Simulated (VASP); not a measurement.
Here is a VASP 6.6.1 calculation.

Contents of INCAR:

```
SYSTEM = AuI3
PREC     = Accurate       ! precision mode
ENCUT    = 520            ! plane-wave cutoff, eV
EDIFF    = 1E-7           ! SCF threshold, eV
ISMEAR   = 0              ! smearing method
SIGMA    = 0.05           ! smearing width, eV
LREAL    = .FALSE.        ! projectors in reciprocal space
LASPH    = .TRUE.         ! aspherical terms in the spheres
NELM     = 100            ! most SCF steps
ALGO     = Normal         ! electronic algorithm
ISIF     = 2              ! what is computed and relaxed
LWAVE    = .FALSE.        ! write WAVECAR
LCHARG   = .TRUE.         ! write CHGCAR
GGA      = PE             ! functional
LELF     = .TRUE.         ! ELF
LVHAR    = .TRUE.       
NBANDS   = 24             ! bands
```

File KPOINTS:

```
regular mesh
0
G
  6 6 6
  0 0 0
```

The input POSCAR:

```
AuI3
1.0
    5.7306711690      0.0000000000      0.0000000000
    0.0000000000      5.7306711690      0.0000000000
    0.0000000000      0.0000000000      5.7306711690
Au I
1 3
Direct
    0.0000000000      0.0000000000      0.0000000000
    0.5000000000      0.0000000000      0.0000000000
    0.0000000000      0.0000000000      0.5000000000
    0.0000000000      0.5000000000      0.0000000000
```

Potentials or basis: VASP PAW PBE potentials, release 64 (Au, I).

Launch:

```sh
$ cat potpaw_PBE.64/Au/POTCAR potpaw_PBE.64/I/POTCAR > POTCAR
$ mpirun -np 1 vasp_std > vasp.out
```

Predict the pressure.

-0.6 GPa.

Estimate the band gap on the k mesh.

zero (bands 16 and 17 overlap by 2.10 eV).

Caveat: spin-orbit coupling is left out, which moves the levels of the heavy elements.

The PBE single point behind this (4 atoms in its input) took 52 s on one MPI rank of Intel Xeon 6975P-C (Granite Rapids). The host was shared, so the time is rough.
